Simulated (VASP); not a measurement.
**CoO: single point with PBEsol+U**

Crystal: CoO.

```xyz
2
Lattice="-1.5080 1.5080 2.1073 1.5080 -1.5080 2.1073 1.5080 1.5080 -2.1073" Properties=species:S:1:pos:R:3 pbc="T T T"
Co    0.0000    0.0000    0.0000
O     0.0000    0.0000    2.1073
```

```
Program             : VASP 6.6.1
Task                : single point
Functional          : PBEsol
Potentials or basis : VASP PAW PBE potentials, release 64 (Co, O)
Cutoff              : 520 eV
k mesh              : 9 × 9 × 9
Occupations         : gaussian, width 0.05 eV
Spin                : no spin polarisation
Hubbard terms       : Co d U = 4.0 eV, J = 0.5 eV
```

- Pressure: -28.5 GPa

Stress tensor (GPa, compression positive):
```
-28.41   0.00   0.00
  0.00 -28.41   0.00
  0.00   0.00 -28.71
```

Levels at points of the mesh, in eV from the Fermi level:
| k point | band 4 | band 5 | band 6 | band 7 | band 8 | band 9 | band 10 | band 11 | band 12 | band 13 |
| --- | --- | --- | --- | --- | --- | --- | --- | --- | --- | --- |
| (0.00, 0.00, 0.00) | -3.41 | -3.02 | -3.02 | -2.92 | -0.96 | -0.95 | 1.18 | 16.76 | 17.50 | 17.50 |

Eigenvalues of the final occupation matrices:
```tsv
site	spin	trace	eigenvalues
site 1 d	1	3.69	0.40 0.42 0.96 0.96 0.96
site 1 d	2	3.69	0.40 0.42 0.96 0.96 0.96
```

Run time: 27 s on 1 thread of Intel Xeon 8259CL (shared host), peak memory 0.15 GiB.

Caveat: the PAW data sets were made with another functional, which shifts forces and pressure a little; an odd number of electrons without spin polarisation forces a metal; a magnetic or distorted state may lie lower; the run has no spin polarisation; U without spin polarisation on a metal has little footing. Spin polarisation is off, so any magnetic state and its effect on volume and gap are missing.
